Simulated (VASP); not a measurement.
A run of VASP 6.6.1 is set up as follows.

The input INCAR:

```
SYSTEM = Be
PREC = Accurate
ENCUT = 600
EDIFF = 1E-6
ISMEAR = 0
SIGMA = 0.1
LREAL = .False.
LASPH = .True.
NELM = 100
ALGO = Fast
ISIF = 3
LWAVE = .False.
LCHARG = .False.
GGA = PS
IBRION = 2
NSW = 100
EDIFFG = -0.015
```

KPOINTS

```
regular mesh
0
Gamma
  6 6 6
  0 0 0
```

Contents of POSCAR:

```
Be
1.0
    2.2750656803      3.5719401154     -0.0016324124
    2.2413569908     -3.5508010152      0.0060890286
   -1.1333051153     -0.0007219911     -4.3069399343
Be
8
Direct
    0.0744833308      0.5758457978      0.2582805482
    0.5524278209      0.5686511942      0.2493035675
    0.0399771293      0.0789994133      0.2845942176
    0.5781199525      0.0933007960      0.2687031463
    0.4162241241      0.8937890643      0.7336147499
    0.9381656700      0.9649512506      0.7570489411
    0.4817863802      0.4286615314      0.7133335171
    0.9188155921      0.3958009524      0.7351213122
```

Potentials or basis: VASP PAW PBE potentials, release 64 (Be).

The run is started by

```console
$ cat potpaw_PBE.64/Be/POTCAR > POTCAR
$ mpirun -np 1 vasp_std > vasp.out
```

Problem. Estimate the relaxed cell.

Solution. a = 4.519 Å, b = 4.509 Å, c = 4.219 Å, α = 74.44°, β = 122.37°, γ = 120.07°.

Problem. Estimate the band gap on the k mesh.

Solution. Zero (bands 8 and 9 overlap by 1.89 eV).

Problem. Estimate the space group after relaxing (to 0.1 Å).

Solution. P6_3/mmc (No. 194).

Final structure:
```yaml
crystal:
  lattice:
    - [2.27966, 3.79079, 0.92297]
    - [2.22918, -3.81452, -0.89957]
    - [-1.11736, -1.06502, -3.92668]
  atoms:
    - { symbol: Be, position: [0.04140, 0.58298, 0.24995] }
    - { symbol: Be, position: [0.54143, 0.58300, 0.25000] }
    - { symbol: Be, position: [0.04160, 0.08292, 0.25003] }
    - { symbol: Be, position: [0.54168, 0.08307, 0.25008] }
    - { symbol: Be, position: [0.45849, 0.91704, 0.74993] }
    - { symbol: Be, position: [0.95859, 0.91696, 0.74997] }
    - { symbol: Be, position: [0.45835, 0.41703, 0.74997] }
    - { symbol: Be, position: [0.95848, 0.41699, 0.75008] }
```

The PBEsol cell relaxation behind this (8 atoms in its input) took 12 min on one MPI rank of Intel Xeon 6975P-C (Granite Rapids). The host was shared, so the time is rough.
